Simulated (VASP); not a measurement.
# CoSn (P6/mmm) in VASP: further runs, part 2 of 3

VASP 6.6.1.

## Step 4: Single point, PBE (16.10 Å³/atom)

This run uses another cell than the first one, of 16.10 Å³/atom.

Input file INCAR:

```
SYSTEM = CoSn
PREC     = Accurate       ! precision mode
ENCUT    = 600            ! plane-wave cutoff, eV
EDIFF    = 1E-6           ! SCF threshold, eV
ISMEAR   = 0              ! smearing method
SIGMA    = 0.1            ! smearing width, eV
LREAL    = .FALSE.        ! projectors in reciprocal space
LASPH    = .TRUE.         ! aspherical terms in the spheres
NELM     = 120            ! most SCF steps
ALGO     = Normal         ! electronic algorithm
ISIF     = 2              ! what is computed and relaxed
LWAVE    = .FALSE.        ! write WAVECAR
LCHARG   = .FALSE.        ! write CHGCAR
GGA      = PE             ! functional
NBANDS   = 44             ! bands
GGA_COMPAT= .FALSE.
```

Input file KPOINTS:

```
regular mesh
0
G
  12 12 8
  0 0 0
```

Input file POSCAR:

```
CoSn
1.0
    5.1884610938      0.0000000000      0.0000000000
   -2.5942305469      4.4933391138      0.0000000000
    0.0000000000      0.0000000000      4.1439310428
Co Sn
3 3
Direct
    0.0000000000      0.5000000000      0.0000000000
    0.5000000000      0.5000000000      0.0000000000
    0.5000000000      0.0000000000      0.0000000000
    0.6666666667      0.3333333333      0.5000000000
    0.3333333333      0.6666666667      0.5000000000
    0.0000000000      0.0000000000      0.0000000000
```

Potentials or basis: VASP PAW PBE potentials, release 64 (Co, Sn_d).

Started as:

```sh
$ cat potpaw_PBE.64/Co/POTCAR potpaw_PBE.64/Sn_d/POTCAR > POTCAR
$ mpirun -np 1 vasp_std > vasp.out
```

OUTCAR:

```text
SYSTEM = CoSn
   PREC = Accurate
   ENCUT = 600
   EDIFF = 1E-6
   ISMEAR = 0
   LREAL = .FALSE.
   LASPH = .TRUE.
   NELM = 120
   ISIF = 2
   GGA = PE

 ion  position               nearest neighbor table
   1  0.000  0.500  0.000-   4 2.56   5 2.56   4 2.56   5 2.56   2 2.59   2 2.59   6 2.59   6 2.59
                             3 2.59   3 2.59
   2  0.500  0.500  0.000-   4 2.56   5 2.56   4 2.56   5 2.56   1 2.59   1 2.59   6 2.59   3 2.59
                             3 2.59   6 2.59
   3  0.500  0.000  0.000-   4 2.56   5 2.56   4 2.56   5 2.56   6 2.59   6 2.59   1 2.59   2 2.59
                             2 2.59   1 2.59
   4  0.667  0.333  0.500-   1 2.56   1 2.56   3 2.56   3 2.56   2 2.56   2 2.56   5 3.00   5 3.00
                             5 3.00   6 3.64   6 3.64   6 3.64   6 3.64   6 3.64   6 3.64
   5  0.333  0.667  0.500-   1 2.56   1 2.56   3 2.56   3 2.56   2 2.56   2 2.56   4 3.00   4 3.00
                             4 3.00   6 3.64   6 3.64   6 3.64   6 3.64   6 3.64   6 3.64
   6  0.000  0.000  0.000-   3 2.59   3 2.59   1 2.59   1 2.59   2 2.59   2 2.59   5 3.64   4 3.64
                             5 3.64   4 3.64   4 3.64   5 3.64   5 3.64   4 3.64   5 3.64   5 3.64

  LATTYP: Found a hexagonal cell.
 ALAT       =     5.1884610938
 C/A-ratio  =     0.7986821078

  Lattice vectors:

 A1 = (   5.1884610938,   0.0000000000,   0.0000000000)
 A2 = (  -2.5942305469,   4.4933391138,   0.0000000000)
 A3 = (   0.0000000000,   0.0000000000,   4.1439310428)

Analysis of symmetry for initial positions (statically):
=====================================================================
 Subroutine PRICEL returns:
 Original cell was already a primitive cell.

 Routine SETGRP: Setting up the symmetry group for a
 hexagonal supercell.

 Subroutine GETGRP returns: Found 24 space group operations
 (whereof 24 operations were pure point group operations)
 out of a pool of 24 trial point group operations.

The static configuration has the point symmetry D_6h.

Analysis of symmetry for dynamics (positions and initial velocities):
=====================================================================
 Subroutine PRICEL returns:
 Original cell was already a primitive cell.

 Routine SETGRP: Setting up the symmetry group for a
 hexagonal supercell.

 Subroutine GETGRP returns: Found 24 space group operations
 (whereof 24 operations were pure point group operations)
 out of a pool of 24 trial point group operations.

The dynamic configuration has the point symmetry D_6h.

 Subroutine INISYM returns: Found 24 space group operations
 (whereof 24 operations are pure point group operations),
 and found     1 'primitive' translations

----------------------------------------------------------------------------------------

                                     Primitive cell

  volume of cell :      96.6096

  direct lattice vectors                    reciprocal lattice vectors
     5.188461094  0.000000000  0.000000000     0.192735376  0.111275821  0.000000000
    -2.594230547  4.493339114  0.000000000     0.000000000  0.222551642  0.000000000
     0.000000000  0.000000000  4.143931043     0.000000000  0.000000000  0.241316757

  length of vectors
[... 49 lines left out ...]
  0.166667  0.000000  0.000000      6.000000
  0.250000  0.000000  0.000000      6.000000
  0.333333  0.000000  0.000000      6.000000
  0.416667  0.000000  0.000000      6.000000
[... 16 lines left out ...]
  0.250000  0.000000  0.125000     12.000000
  0.333333  0.000000  0.125000     12.000000
 [... further k-points ...]
   k-points           NKPTS =     95   k-points in BZ     NKDIM =     95   number of bands    NBANDS=     44
   number of dos      NEDOS =    301   number of ions     NIONS =      6
   total plane-waves  NPLWV =  63504
   dimension x,y,z NGX =    42 NGY =   42 NGZ =   36
   dimension x,y,z NGXF=    84 NGYF=   84 NGZF=   72
   ions per type =               3   3
   NGX,Y,Z   is equivalent  to a cutoff of  13.46, 13.46, 14.44 a.u.
   NGXF,Y,Z  is equivalent  to a cutoff of  26.91, 26.91, 28.88 a.u.
 SYSTEM =  CoSn
   PREC   = accura    normal or accurate (medium, high low for compatibility)
   ISTART =      0    job   : 0-new  1-cont  2-samecut
   ICHARG =      2    charge: 1-file 2-atom 10-const
   ISPIN  =      1    spin polarized calculation?
   LNONCOLLINEAR =      F non collinear calculations
   LSORBIT =      F    spin-orbit coupling
   LASPH  =      T    aspherical Exc in radial PAW
   ENCUT  =  600.0 eV  44.10 Ry    6.64 a.u.  10.36 10.36  8.28*2*pi/ulx,y,z
   NELM   =    120;   NELMIN=  2; NELMDL= -5     # of ELM steps
   EDIFF  = 0.1E-05   stopping-criterion for ELM
   LREAL  =      F    real-space projection
   EDIFFG = 0.1E-04   stopping-criterion for IOM
   NSW    =      0    number of steps for IOM
   IBRION =     -1    ionic relax: 0-MD 1-quasi-New 2-CG
   NFREE  =      0    steps in history (QN), initial steepest desc. (CG)
   ISIF   =      2    stress and relaxation
   ISYM   =      2    0-nonsym 1-usesym 2-fastsym
   POTIM  = 0.5000    time-step for ionic-motion
   TEBEG  =    0.0;   TEEND  =   0.0 temperature during run
   PSTRESS=    0.0 pullay stress
   NELECT =      69.0000    total number of electrons
   NUPDOWN=      -1.0000    fix difference up-down
   EMIN   =  10.00;   EMAX   =-10.00  energy-range for DOS
   EFERMI =   0.00;   METHOD = LEGACY
   ISMEAR =     0;   SIGMA  =   0.10  broadening in eV -4-tet -1-fermi 0-gaus
   EFERMI_NEDOS =   21; number of points for ismear=-14 and -15
   IALGO  =     38    algorithm
   IMIX   =      4    mixing-type and parameters
     AMIX     =   0.40;   BMIX     =  1.00
     AMIX_MAG =   1.60;   BMIX_MAG =  1.00
  volume/ion in A,a.u.               =      16.10       108.66
  Fermi-wavevector in a.u.,A,eV,Ry     =   1.463360  2.765349 29.135811  2.141422
  Thomas-Fermi vector in A             =   2.579464
   LORBIT       =      0    0 simple, 1 ext, 2 COOP (PROOUT), +10 PAW based schemes
   GGA     = PE    functional components
   LHFCALC =     F    Hartree Fock is set to
   AEXX    =    0.0000 exact exchange contribution
   IVDW    =     0    specifies the selected vdW correction
   LEPSILON=     F    determine dielectric tensor
   LRPA    =     F    only Hartree local field effects (RPA)
 non-spin polarized calculation
 Gauss-broadening in eV      SIGMA  =   0.10
  energy-cutoff  :      600.00
  volume of cell :       96.61
 maximum number of plane-waves:      3243
 NGX is ok and might be reduce to    42
   NGX = 21   NGY = 21   NGZ = 17

 number of electron      69.0000001 magnetization

 Free energy of the ion-electron system (eV)
  ---------------------------------------------------
  ext. energy  EPLUGINS =         0.00000000
  ---------------------------------------------------
  free energy    TOTEN  =       -33.09531248 eV

  energy without entropy =      -33.08399971  energy(sigma->0) =      -33.08965610

 E-fermi :  10.6115     XC(G=0): -12.0325

 val. band max:       10.6017324639   @ k =   0.3333   0.0000   0.1250
 cond. band min:      10.6378461281   @ k =   0.0833   0.0833   0.5000
 fundamental gap:      0.0361136642
 Fermi energy:        10.6115491537

 k-point     1 :       0.0000    0.0000    0.0000
  band No.  band energies     occupation
      1     -10.9092      2.00000
      2     -10.7936      2.00000
      3     -10.7936      2.00000
      4     -10.7913      2.00000
      5     -10.7913      2.00000
      6     -10.7060      2.00000
[... 1117 lines left out ...]
     43      15.6466      0.00000
     44      17.4335      0.00000

 [... further k-points ...]

------------------------ aborting loop because EDIFF is reached ----------------------------------------

  FORCE on cell =-STRESS in cart. coord.  units (eV):
  Direction    XX          YY          ZZ          XY          YZ          ZX
  --------------------------------------------------------------------------------------
  -------------------------------------------------------------------------------------
  Total        5.4772397      5.4772397      5.4306483      0.0000000      0.0000000      0.0000000
  in kB       90.8347555     90.8347555     90.0620808      0.0000000      0.0000000      0.0000000
  external PRESSURE =      90.5771973 kB  Pullay stress =       0.0000000 kB

 VOLUME and BASIS-vectors are now :
 -----------------------------------------------------------------------------
  energy-cutoff  :      600.00
  volume of cell :       96.61
      direct lattice vectors                 reciprocal lattice vectors
     5.188461094  0.000000000  0.000000000     0.192735376  0.111275821  0.000000000
    -2.594230547  4.493339114  0.000000000     0.000000000  0.222551642  0.000000000
     0.000000000  0.000000000  4.143931043     0.000000000  0.000000000  0.241316757

 POSITION                                       TOTAL-FORCE (eV/Angst)
 -----------------------------------------------------------------------------------
     -1.29712      2.24667      0.00000        -0.000000      0.000000      0.000000
      1.29712      2.24667      0.00000        -0.000000      0.000000      0.000000
      2.59423      0.00000      0.00000        -0.000000      0.000000      0.000000
      2.59423      1.49778      2.07197         0.000000      0.000000      0.000000
     -0.00000      2.99556      2.07197        -0.000000     -0.000000      0.000000
      0.00000      0.00000      0.00000         0.000000      0.000000      0.000000
 -----------------------------------------------------------------------------------
    total drift:                                0.000000      0.000000     -0.000000

  FREE ENERGIE OF THE ION-ELECTRON SYSTEM (eV)
  ---------------------------------------------------
  free  energy   TOTEN  =       -33.0953124818 eV

  energy  without entropy=      -33.0839997107  energy(sigma->0) =      -33.08965610
```

Wall time 3.9 min (1 thread of Intel Xeon 6975P-C (Granite Rapids), shared host); peak memory 0.51 GiB.

Results:

- Free energy: -33.0953 eV
- Pressure: 9.1 GPa
- Band gap on the k mesh: zero (an odd number of electrons rules out a gap without spin polarisation)

Stress tensor (GPa, compression positive):
```
9.08 0.00 0.00
0.00 9.08 0.00
0.00 0.00 9.01
```

Caveat: the cell stands under pressure; spin-orbit coupling is left out, which moves the levels of the heavy elements; the run has no spin polarisation. Spin polarisation is off, so any magnetic state and its effect on volume and gap are missing.

## Step 5: Single point, PBE (16.62 Å³/atom)

This run uses another cell than the first one, of 16.62 Å³/atom.

Input file INCAR:

```
SYSTEM = CoSn
ALGO     = Normal         ! electronic algorithm
EDIFF    = 1E-6           ! SCF threshold, eV
ENCUT    = 600            ! plane-wave cutoff, eV
GGA      = PE             ! functional
GGA_COMPAT= .FALSE.      
ISIF     = 2              ! what is computed and relaxed
ISMEAR   = 0              ! smearing method
LASPH    = .TRUE.         ! aspherical terms in the spheres
LCHARG   = .FALSE.        ! write CHGCAR
LREAL    = .FALSE.        ! projectors in reciprocal space
LWAVE    = .FALSE.        ! write WAVECAR
NBANDS   = 44             ! bands
NELM     = 120            ! most SCF steps
PREC     = Accurate       ! precision mode
SIGMA    = 0.1            ! smearing width, eV
```

Input file KPOINTS:

```
k-points
0
G
  12 12 8
  0 0 0
```

POSCAR, as its differences from that of step 4:

```diff
@@ -2,5 +2,5 @@
 1.0
-    5.1884610938      0.0000000000      0.0000000000
-   -2.5942305469      4.4933391138      0.0000000000
-    0.0000000000      0.0000000000      4.1439310428
+    5.2430804876      0.0000000000      0.0000000000
+   -2.6215402438      4.5406408963      0.0000000000
+    0.0000000000      0.0000000000      4.1875545753
 Co Sn
```

Started as:

```sh
$ cat potpaw_PBE.64/Co/POTCAR potpaw_PBE.64/Sn_d/POTCAR > POTCAR
$ mpirun -np 1 vasp_std > vasp.out
```

Run time: 3.7 min. Hardware: 1 thread of Intel Xeon 6975P-C (Granite Rapids), shared host; peak memory 0.52 GiB.

Results (log left out):

```
Free energy            : -33.2212 eV
Pressure               : 4.1 GPa
Band gap on the k mesh : zero (an odd number of electrons rules out a gap without spin polarisation)
```

Levels at points of the mesh, in eV from the Fermi level:
| k point | band 32 | band 33 | band 34 | band 35 | band 36 | band 37 |
| --- | --- | --- | --- | --- | --- | --- |
| (0.00, 0.00, 0.00) | -0.43 | -0.40 | -0.40 | 0.54 | 0.67 | 1.42 |
| (0.50, 0.00, 0.00) | -0.41 | -0.41 | 0.75 | 1.05 | 1.75 | 1.84 |
| (0.00, 0.00, 0.50) | -0.50 | -0.49 | -0.49 | -0.39 | -0.39 | -0.14 |
| (0.50, 0.00, 0.50) | -0.69 | -0.49 | -0.43 | -0.39 | -0.12 | 0.45 |

Caveat: the cell stands under pressure; spin-orbit coupling is left out, which moves the levels of the heavy elements; the run has no spin polarisation. Spin polarisation is off, so any magnetic state and its effect on volume and gap are missing.

(Continued in part 3 of 3.)

The gap in the log of VASP goes by the Fermi energy; the results here count the filled bands.